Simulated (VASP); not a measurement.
# Mg3CdTe4 (P-4m2) in VASP: notebook

The runs below take Mg3CdTe4 through relaxation of shape and atoms at fixed volume, with PBE.

All numbers are computed with VASP 6.6.1; they aren't measurements. Logs are shortened: lines on timing, memory, paths and dates and some standing lists are left out, and cuts for length are marked.

## (1) The cell of the first run

The structure is tetragonal, space group P-4m2 (No. 115). Conventional cell: a = 4.488 Å, b = 4.488 Å, c = 12.619 Å, α = 90.00°, β = 90.00°, γ = 90.00°. Within 3.6 Å of Mg (site symmetry 2mm) lie 4 Te at 2.73 Å. Mg (site symmetry -4m2) has 4 Te at 2.73 Å within 3.6 Å. Cd (site symmetry -4m2) has 4 Te at 2.78 Å within 3.7 Å. Within 3.6 Å of Te (site symmetry 2mm) lie 4 Mg at 2.73 Å. Within 3.6 Å of Te (site symmetry 2mm) lie 2 Mg at 2.73 Å and 2 Cd at 2.78 Å.

## (2) Relaxation of shape and atoms at fixed volume, PBE (31.77 Å³/atom)

INCAR

```
PREC = Accurate
ENCUT = 600
EDIFF = 1E-7
ISMEAR = 0
SIGMA = 0.02
LREAL = False
LASPH = True
NELM = 100
ALGO = Normal
ISIF = 4
LWAVE = False
LCHARG = False
GGA = PE
IBRION = 2
NSW = 50
EDIFFG = -0.01
```

KPOINTS

```
regular mesh
0
Gamma
  6 6 2
```

POSCAR

```
Mg3CdTe4
1.0
    4.4881094777      0.0000000000      0.0000000000
    0.0000000000      4.4881094777      0.0000000000
    0.0000000000      0.0000000000     12.6185124352
Mg Cd Te
3 1 4
Direct
    0.5000000000      0.5000000000      0.2525576300
    0.0000000000      0.0000000000      0.5000000000
    0.5000000000      0.5000000000      0.7474423700
    0.0000000000      0.0000000000      0.0000000000
    0.5000000000      0.0000000000      0.3762502098
    0.0000000000      0.5000000000      0.6237497902
    0.5000000000      0.0000000000      0.8703183554
    0.0000000000      0.5000000000      0.1296816446
```

Potentials or basis: VASP PAW PBE potentials, release 64 (Mg, Cd, Te).

Launch:

```console
$ cat potpaw_PBE.64/Mg/POTCAR potpaw_PBE.64/Cd/POTCAR potpaw_PBE.64/Te/POTCAR > POTCAR
$ mpirun -np 1 vasp_std > vasp.out
```

OUTCAR:

```text
PREC = Accurate
   ENCUT = 600
   EDIFF = 1E-7
   ISMEAR = 0
   LREAL = False
   LASPH = True
   NELM = 100
   ISIF = 4
   GGA = PE
   IBRION = 2
   NSW = 50
   EDIFFG = -0.01

 ion  position               nearest neighbor table
   1  0.500  0.500  0.253-   8 2.73   8 2.73   5 2.73   5 2.73
   2  0.000  0.000  0.500-   5 2.73   6 2.73   6 2.73   5 2.73
   3  0.500  0.500  0.747-   7 2.73   7 2.73   6 2.73   6 2.73
   4  0.000  0.000  0.000-   7 2.78   8 2.78   8 2.78   7 2.78
   5  0.500  0.000  0.376-   1 2.73   1 2.73   2 2.73   2 2.73
   6  0.000  0.500  0.624-   3 2.73   3 2.73   2 2.73   2 2.73
   7  0.500  0.000  0.870-   3 2.73   3 2.73   4 2.78   4 2.78
   8  0.000  0.500  0.130-   1 2.73   1 2.73   4 2.78   4 2.78

  LATTYP: Found a simple tetragonal cell.
 ALAT       =     4.4881094777
 C/A-ratio  =     2.8115429220

  Lattice vectors:

 A1 = (   4.4881094777,   0.0000000000,   0.0000000000)
 A2 = (   0.0000000000,   4.4881094777,   0.0000000000)
 A3 = (   0.0000000000,   0.0000000000,  12.6185124352)

Analysis of symmetry for initial positions (statically):
=====================================================================
 Subroutine PRICEL returns:
 Original cell was already a primitive cell.

 Routine SETGRP: Setting up the symmetry group for a
 simple tetragonal supercell.

 Subroutine GETGRP returns: Found  8 space group operations
 (whereof  8 operations were pure point group operations)
 out of a pool of 16 trial point group operations.

The static configuration has the point symmetry D_2d.

Analysis of symmetry for dynamics (positions and initial velocities):
=====================================================================
 Subroutine PRICEL returns:
 Original cell was already a primitive cell.

 Routine SETGRP: Setting up the symmetry group for a
 simple tetragonal supercell.

 Subroutine GETGRP returns: Found  8 space group operations
 (whereof  8 operations were pure point group operations)
 out of a pool of 16 trial point group operations.

The dynamic configuration has the point symmetry D_2d.

 Subroutine INISYM returns: Found  8 space group operations
 (whereof  8 operations are pure point group operations),
 and found     1 'primitive' translations

----------------------------------------------------------------------------------------

                                     Primitive cell

  volume of cell :     254.1763

  direct lattice vectors                    reciprocal lattice vectors
     4.488109478  0.000000000  0.000000000     0.222810964  0.000000000  0.000000000
     0.000000000  4.488109478  0.000000000     0.000000000  0.222810964  0.000000000
     0.000000000  0.000000000 12.618512435     0.000000000  0.000000000  0.079248644

  length of vectors
     4.488109478  4.488109478 12.618512435     0.222810964  0.222810964  0.079248644

  position of ions in fractional coordinates (direct lattice)
     0.500000000  0.500000000  0.252557630
     0.000000000  0.000000000  0.500000000
     0.500000000  0.500000000  0.747442370
     0.000000000  0.000000000  0.000000000
     0.500000000  0.000000000  0.376250210
     0.000000000  0.500000000  0.623749790
     0.500000000  0.000000000  0.870318355
     0.000000000  0.500000000  0.129681645

  ion indices of the primitive-cell ions
   primitive index   ion index
                 1           1
                 2           2
                 3           3
                 4           4
                 5           5
                 6           6
                 7           7
                 8           8

----------------------------------------------------------------------------------------

 KPOINTS: regular mesh

Automatic generation of k-mesh.
 Grid dimensions read from file:
 generate k-points for:    6    6    2

 Generating k-lattice:

  Cartesian coordinates                     Fractional coordinates (reciprocal lattice)
     0.037135161  0.000000000  0.000000000     0.166666667  0.000000000  0.000000000
     0.000000000  0.037135161  0.000000000     0.000000000  0.166666667  0.000000000
     0.000000000  0.000000000  0.039624322     0.000000000  0.000000000  0.500000000

  Length of vectors
     0.037135161  0.037135161  0.039624322

  Shift w.r.t. Gamma in fractional coordinates (k-lattice)
     0.000000000  0.000000000  0.000000000

 Subroutine IBZKPT returns following result:
 ===========================================

 Found     20 irreducible k-points:

 Following reciprocal coordinates:
            Coordinates               Weight
  0.000000  0.000000  0.000000      1.000000
  0.166667  0.000000  0.000000      4.000000
  0.333333  0.000000  0.000000      4.000000
  0.500000  0.000000  0.000000      2.000000
  0.166667  0.166667  0.000000      4.000000
  0.333333  0.166667  0.000000      8.000000
[... 12 lines left out ...]
  0.500000  0.333333  0.500000      4.000000
  0.500000  0.500000  0.500000      1.000000
   k-points           NKPTS =     20   k-points in BZ     NKDIM =     20   number of bands    NBANDS=     26
   number of dos      NEDOS =    301   number of ions     NIONS =      8
   total plane-waves  NPLWV = 139968
   dimension x,y,z NGX =    36 NGY =   36 NGZ =  108
   dimension x,y,z NGXF=    72 NGYF=   72 NGZF=  216
   ions per type =               3   1   4
   NGX,Y,Z   is equivalent  to a cutoff of  13.33, 13.33, 14.23 a.u.
   NGXF,Y,Z  is equivalent  to a cutoff of  26.67, 26.67, 28.46 a.u.
 SYSTEM =  unknown system
   PREC   = accura    normal or accurate (medium, high low for compatibility)
   ISTART =      0    job   : 0-new  1-cont  2-samecut
   ICHARG =      2    charge: 1-file 2-atom 10-const
   ISPIN  =      1    spin polarized calculation?
   LNONCOLLINEAR =      F non collinear calculations
   LSORBIT =      F    spin-orbit coupling
   LASPH  =      T    aspherical Exc in radial PAW
   ENCUT  =  600.0 eV  44.10 Ry    6.64 a.u.   8.96  8.96 25.20*2*pi/ulx,y,z
   NELM   =    100;   NELMIN=  2; NELMDL= -5     # of ELM steps
   EDIFF  = 0.1E-06   stopping-criterion for ELM
   LREAL  =      F    real-space projection
   EDIFFG = -.1E-01   stopping-criterion for IOM
   NSW    =     50    number of steps for IOM
   IBRION =      2    ionic relax: 0-MD 1-quasi-New 2-CG
   NFREE  =      1    steps in history (QN), initial steepest desc. (CG)
   ISIF   =      4    stress and relaxation
   ISYM   =      2    0-nonsym 1-usesym 2-fastsym
   POTIM  = 0.5000    time-step for ionic-motion
   TEBEG  =    0.0;   TEEND  =   0.0 temperature during run
   PSTRESS=    0.0 pullay stress
   NELECT =      42.0000    total number of electrons
   NUPDOWN=      -1.0000    fix difference up-down
   EMIN   =  10.00;   EMAX   =-10.00  energy-range for DOS
   EFERMI =   0.00;   METHOD = LEGACY
   ISMEAR =     0;   SIGMA  =   0.02  broadening in eV -4-tet -1-fermi 0-gaus
   EFERMI_NEDOS =   21; number of points for ismear=-14 and -15
   IALGO  =     38    algorithm
   IMIX   =      4    mixing-type and parameters
     AMIX     =   0.40;   BMIX     =  1.00
     AMIX_MAG =   1.60;   BMIX_MAG =  1.00
  volume/ion in A,a.u.               =      31.77       214.41
  Fermi-wavevector in a.u.,A,eV,Ry     =   0.898351  1.697638 10.980381  0.807035
  Thomas-Fermi vector in A             =   2.021050
   LORBIT       =      0    0 simple, 1 ext, 2 COOP (PROOUT), +10 PAW based schemes
   GGA     = PE    functional components
   LHFCALC =     F    Hartree Fock is set to
   AEXX    =    0.0000 exact exchange contribution
   IVDW    =     0    specifies the selected vdW correction
   LEPSILON=     F    determine dielectric tensor
   LRPA    =     F    only Hartree local field effects (RPA)
 conjugate gradient relaxation of ions
 non-spin polarized calculation
 Gauss-broadening in eV      SIGMA  =   0.02
  energy-cutoff  :      600.00
  volume of cell :      254.18
 maximum number of plane-waves:      8544
 NGX is ok and might be reduce to    36

--------------------------------------- Ionic step        1  -------------------------------------------

 number of electron      42.0000009 magnetization

 Free energy of the ion-electron system (eV)
  ---------------------------------------------------
  ext. energy  EPLUGINS =         0.00000000
  ---------------------------------------------------
  free energy    TOTEN  =       -23.72115976 eV

  energy without entropy =      -23.72115976  energy(sigma->0) =      -23.72115976

------------------------ aborting loop because EDIFF is reached ----------------------------------------

  FORCE on cell =-STRESS in cart. coord.  units (eV):
  Direction    XX          YY          ZZ          XY          YZ          ZX
  --------------------------------------------------------------------------------------
  -------------------------------------------------------------------------------------
  Total        6.3180513      6.3180513      6.2846205      0.0000000      0.0000000      0.0000000
  in kB       39.8252661     39.8252661     39.6145382      0.0000000      0.0000000      0.0000000
  external PRESSURE =      39.7550235 kB  Pullay stress =       0.0000000 kB

 VOLUME and BASIS-vectors are now :
 -----------------------------------------------------------------------------
  energy-cutoff  :      600.00
  volume of cell :      254.18
      direct lattice vectors                 reciprocal lattice vectors
     4.488109478  0.000000000  0.000000000     0.222810964  0.000000000  0.000000000
     0.000000000  4.488109478  0.000000000     0.000000000  0.222810964  0.000000000
     0.000000000  0.000000000 12.618512435     0.000000000  0.000000000  0.079248644
[... 211 lines left out ...]
 POSITION                                       TOTAL-FORCE (eV/Angst)
 -----------------------------------------------------------------------------------
      2.24529      2.24529      3.18734        -0.000000     -0.000000     -0.002612
      0.00000      4.49057      6.30234        -0.000000      0.000000      0.000000
      2.24529      2.24529      9.41733        -0.000000      0.000000      0.002612
      0.00000      0.00000      0.00000        -0.000000     -0.000000      0.000000
      2.24529      0.00000      4.74271        -0.000000      0.000000      0.012808
      0.00000      2.24529      7.86196        -0.000000      0.000000     -0.012808
      2.24529      0.00000     10.96271         0.000000      0.000000      0.000401
      0.00000      2.24529      1.64196        -0.000000     -0.000000     -0.000401
 -----------------------------------------------------------------------------------
    total drift:                                0.000000     -0.000000      0.000000

  FREE ENERGIE OF THE ION-ELECTRON SYSTEM (eV)
  ---------------------------------------------------
  free  energy   TOTEN  =       -23.7215166251 eV

  energy  without entropy=      -23.7215166251  energy(sigma->0) =      -23.72151663

--------------------------------------- Ionic step        7  -------------------------------------------

 number of electron      42.0000009 magnetization

 Free energy of the ion-electron system (eV)
  ---------------------------------------------------
  ext. energy  EPLUGINS =         0.00000000
  ---------------------------------------------------
  free energy    TOTEN  =       -23.72154206 eV

  energy without entropy =      -23.72154206  energy(sigma->0) =      -23.72154206

 E-fermi :   2.6009     XC(G=0):  -8.2768

 val. band max:        2.5077880579   @ k =   0.0000   0.0000   0.0000
 cond. band min:       4.6419261836   @ k =   0.0000   0.0000   0.0000
 fundamental gap:      2.1341381257
 Fermi energy:         2.6008736760

 k-point     1 :       0.0000    0.0000    0.0000
  band No.  band energies     occupation
      1      -8.2128      2.00000
      2      -7.8895      2.00000
      3      -7.7721      2.00000
      4      -7.3279      2.00000
      5      -5.3618      2.00000
      6      -5.3618      2.00000
[... 18 lines left out ...]
     25       6.2102      0.00000
     26       6.2799      0.00000
[... 571 lines left out ...]
 POSITION                                       TOTAL-FORCE (eV/Angst)
 -----------------------------------------------------------------------------------
      2.24562      2.24562      3.18690         0.000000     -0.000000     -0.001406
      0.00000      0.00000      6.30047         0.000000     -0.000000      0.000000
      2.24562      2.24562      9.41403         0.000000     -0.000000      0.001406
      0.00000      0.00000      0.00000        -0.000000     -0.000000      0.000000
      2.24562      0.00000      4.74252         0.000000     -0.000000      0.005499
      0.00000      2.24562      7.85841         0.000000     -0.000000     -0.005499
      2.24562      4.49124     10.95920         0.000000      0.000000      0.000173
      4.49124      2.24562      1.64174         0.000000      0.000000     -0.000173
 -----------------------------------------------------------------------------------
    total drift:                                0.000000     -0.000000      0.000000

  FREE ENERGIE OF THE ION-ELECTRON SYSTEM (eV)
  ---------------------------------------------------
  free  energy   TOTEN  =       -23.7215420598 eV

  energy  without entropy=      -23.7215420598  energy(sigma->0) =      -23.72154206

 reached required accuracy - stopping structural energy minimisation
```

Wall time 18 min (1 thread of Intel Xeon 8259CL, shared host); peak memory 0.51 GiB.

What came out:

```
Free energy                  : -23.7215 eV
Energy gained by relaxing    : 0.0 meV/atom
Ionic steps                  : 7
Pressure after relaxing      : 4.0 GPa
Largest force after relaxing : 0.005 eV/Å
Band gap on the k mesh       : 2.13 eV
```

Forces in eV/Å, atoms in the order of the input:
```
Mg   0.000  0.000 -0.001
Mg   0.000  0.000  0.000
Mg   0.000  0.000  0.001
Cd   0.000  0.000  0.000
Te   0.000  0.000  0.005
Te   0.000  0.000 -0.005
Te   0.000  0.000  0.000
Te   0.000  0.000  0.000
```

Step by step:
```
step  energy change (eV)  largest force (eV/Å)  pressure (GPa)  volume (Å³)
   1              0.0000                0.0459            3.98       254.18
   2             -0.0002                0.0279            3.97       254.18
   3             -0.0003                0.0230            3.97       254.18
   4             -0.0003                0.0192            3.97       254.18
   5             -0.0003                0.0122            3.97       254.18
   6             -0.0004                0.0128            3.97       254.18
   7             -0.0004                0.0055            3.97       254.18
```

Final structure:
```
Mg Cd Te
1.0
     4.49124    0.00000    0.00000
     0.00000    4.49124    0.00000
     0.00000    0.00000   12.60093
Mg Cd Te
3 1 4
Direct
  0.50000 0.50000 0.25291
  0.00000 0.00000 0.50000
  0.50000 0.50000 0.74709
  0.00000 0.00000 0.00000
  0.50000 0.00000 0.37636
  0.00000 0.50000 0.62364
  0.50000 0.00000 0.86971
  0.00000 0.50000 0.13029
```

Levels at points of the mesh, in eV from the valence-band top:
```
           k point  band 18  band 19  band 20  band 21  band 22  band 23  band 24  band 25
(0.00, 0.00, 0.00)    -0.85    -0.05     0.00     0.00     2.13     2.66     3.27     3.70
(0.50, 0.00, 0.00)    -0.66    -0.61    -0.52    -0.37     2.62     3.21     4.09     4.16
(0.50, 0.50, 0.00)    -1.50    -1.49    -1.49    -1.48     2.64     2.64     2.91     3.60
(0.00, 0.00, 0.50)    -0.49    -0.49    -0.16    -0.16     2.73     2.99     3.07     3.47
(0.50, 0.00, 0.50)    -0.74    -0.74    -0.66    -0.38     3.04     3.75     3.77     3.83
(0.50, 0.50, 0.50)    -1.69    -1.69    -1.66    -1.66     3.24     3.24     3.45     3.51
```

Caveat: spin-orbit coupling is left out, which moves the levels of the heavy elements. A k mesh can miss the band edges.

## (3) Relaxation of shape and atoms at fixed volume, PBE (32.82 Å³/atom)

This run uses another cell than the first one, of 32.82 Å³/atom.

INCAR

```
SYSTEM = Mg3CdTe4
PREC     = Accurate       ! precision mode
ENCUT    = 600            ! plane-wave cutoff, eV
EDIFF    = 1E-6           ! SCF threshold, eV
ISMEAR   = 0              ! smearing method
SIGMA    = 0.02           ! smearing width, eV
LREAL    = .False.        ! projectors in reciprocal space
LASPH    = .True.         ! aspherical terms in the spheres
NELM     = 60             ! most SCF steps
ALGO     = Normal         ! electronic algorithm
ISIF     = 4              ! what is computed and relaxed
LWAVE    = .False.        ! write WAVECAR
LCHARG   = .False.        ! write CHGCAR
GGA      = PE             ! functional
IBRION   = 2              ! ionic algorithm
NSW      = 50             ! ionic steps
EDIFFG   = -0.01          ! ionic threshold
```

KPOINTS

```
Automatic mesh
0
Gamma
  6 6 2
  0 0 0
```

POSCAR

```
Mg3CdTe4
1.0
    4.5362407513      0.0000000000      0.0000000000
    0.0000000000      4.5362407513      0.0000000000
    0.0000000000      0.0000000000     12.7593724238
Mg Cd Te
3 1 4
Direct
    0.5000000000      0.5000000000      0.2523667783
    0.0000000000      0.0000000000      0.5000000000
    0.5000000000      0.5000000000      0.7476332217
    0.0000000000      0.0000000000      0.0000000000
    0.5000000000      0.0000000000      0.3761620702
    0.0000000000      0.5000000000      0.6238379298
    0.5000000000      0.0000000000      0.8706290531
    0.0000000000      0.5000000000      0.1293709469
```

Potentials or basis: VASP PAW PBE potentials, release 64 (Mg, Cd, Te).

Launch:

```console
$ cat potpaw_PBE.64/Mg/POTCAR potpaw_PBE.64/Cd/POTCAR potpaw_PBE.64/Te/POTCAR > POTCAR
$ mpirun -np 1 vasp_std > vasp.out
```

It took 15 min on 1 thread of Intel Xeon 8259CL, shared host; peak memory 0.51 GiB.

Results (log left out):

- Free energy: -23.8881 eV
- Energy gained by relaxing: 0.0 meV/atom
- Ionic steps: 7
- Pressure after relaxing: 2.4 GPa
- Largest force after relaxing: 0.005 eV/Å
- Band gap on the k mesh: 2.01 eV

Forces in eV/Å, atoms in the order of the input:
```
Mg   0.000  0.000 -0.001
Mg   0.000  0.000  0.000
Mg   0.000  0.000  0.001
Cd   0.000  0.000  0.000
Te   0.000  0.000  0.005
Te   0.000  0.000 -0.005
Te   0.000  0.000  0.000
Te   0.000  0.000  0.000
```

The path:
```
step  energy change (eV)  largest force (eV/Å)  pressure (GPa)  volume (Å³)
   1              0.0000                0.0407            2.43       262.56
   2             -0.0001                0.0261            2.43       262.56
   3             -0.0002                0.0171            2.43       262.56
   4             -0.0003                0.0114            2.42       262.56
   5             -0.0003                0.0116            2.42       262.56
   6             -0.0003                0.0108            2.42       262.56
   7             -0.0003                0.0054            2.42       262.56
```

Final structure:
```yaml
crystal:
  lattice:
    - [4.53727, 0.00000, 0.00000]
    - [0.00000, 4.53727, 0.00000]
    - [0.00000, 0.00000, 12.75356]
  atoms:
    - { symbol: Mg, position: [0.50000, 0.50000, 0.25268] }
    - { symbol: Mg, position: [0.00000, 0.00000, 0.50000] }
    - { symbol: Mg, position: [0.50000, 0.50000, 0.74732] }
    - { symbol: Cd, position: [0.00000, 0.00000, 0.00000] }
    - { symbol: Te, position: [0.50000, 0.00000, 0.37626] }
    - { symbol: Te, position: [0.00000, 0.50000, 0.62374] }
    - { symbol: Te, position: [0.50000, 0.00000, 0.87007] }
    - { symbol: Te, position: [0.00000, 0.50000, 0.12993] }
```

Levels at points of the mesh, in eV from the valence-band top:
| k point | band 19 | band 20 | band 21 | band 22 | band 23 | band 24 |
| --- | --- | --- | --- | --- | --- | --- |
| (0.00, 0.00, 0.00) | -0.04 | 0.00 | 0.00 | 2.01 | 2.72 | 3.27 |
| (0.50, 0.00, 0.00) | -0.58 | -0.50 | -0.35 | 2.56 | 3.14 | 4.03 |
| (0.50, 0.50, 0.00) | -1.42 | -1.42 | -1.42 | 2.70 | 2.70 | 2.91 |
| (0.00, 0.00, 0.50) | -0.46 | -0.15 | -0.15 | 2.67 | 2.98 | 3.08 |
| (0.50, 0.00, 0.50) | -0.70 | -0.63 | -0.36 | 2.96 | 3.68 | 3.69 |
| (0.50, 0.50, 0.50) | -1.60 | -1.58 | -1.58 | 3.27 | 3.27 | 3.41 |

Caveat: spin-orbit coupling is left out, which moves the levels of the heavy elements.
